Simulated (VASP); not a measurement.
A run of VASP 6.6.1 is set up as follows.

INCAR

```
ALGO     = Normal         # electronic algorithm
EDIFF    = 1E-7           # SCF threshold, eV
ENCUT    = 520            # plane-wave cutoff, eV
GGA      = PE             # functional
ISIF     = 2              # what is computed and relaxed
ISMEAR   = 0              # smearing method
ISPIN    = 2              # spin polarisation
LASPH    = T              # aspherical terms in the spheres
LCHARG   = F              # write CHGCAR
LMAXMIX  = 4              # l up to which the mixer works
LORBIT   = 11             # projections on sites
LREAL    = F              # projectors in reciprocal space
LWAVE    = F              # write WAVECAR
MAGMOM   = 0 0 0 0 0 1 0 0 # initial moments
NBANDS   = 44             # bands
NELM     = 150            # most SCF steps
PREC     = Accurate       # precision mode
SIGMA    = 0.1            # smearing width, eV
```

Contents of KPOINTS:

```
k-points
0
Gamma
  4 4 2
```

The input POSCAR:

```
Na5ZrO2
1.0
    4.3258437057      0.0000000000      0.0000000000
    0.0000000000      4.3258437057      0.0000000000
    0.0000000000      0.0000000000     10.4148193482
Na Zr O
5 1 2
Direct
    0.5000000000      0.5000000000      0.0000000000
    0.0000000000      0.0000000000      0.6530643876
    0.0000000000      0.0000000000      0.3469356124
    0.5000000000      0.5000000000      0.6651881409
    0.5000000000      0.5000000000      0.3348118591
    0.0000000000      0.0000000000      0.0000000000
    0.0000000000      0.5000000000      0.0085460493
    0.5000000000      0.0000000000      0.9914539507
```

Potentials or basis: VASP PAW PBE potentials, release 64 (Na_pv, Zr_sv, O).

The run is started by

```bash
$ cat potpaw_PBE.64/Na_pv/POTCAR potpaw_PBE.64/Zr_sv/POTCAR potpaw_PBE.64/O/POTCAR > POTCAR
$ mpirun -np 1 vasp_std > vasp.out
```

(1) What does it give for the largest force?

(2) What does it give for the pressure?

Answers

(1) 0.025 eV/Å.

(2) 0.1 GPa.

Caveat: the k points lie up to 0.36 Å⁻¹ apart.

Cost: the PBE single point behind this (8 atoms in its input) needed 3.8 min of wall time on one MPI rank of Intel Xeon Platinum 8259CL (Skylake/Cascade Lake). The host was shared, so the time is rough.
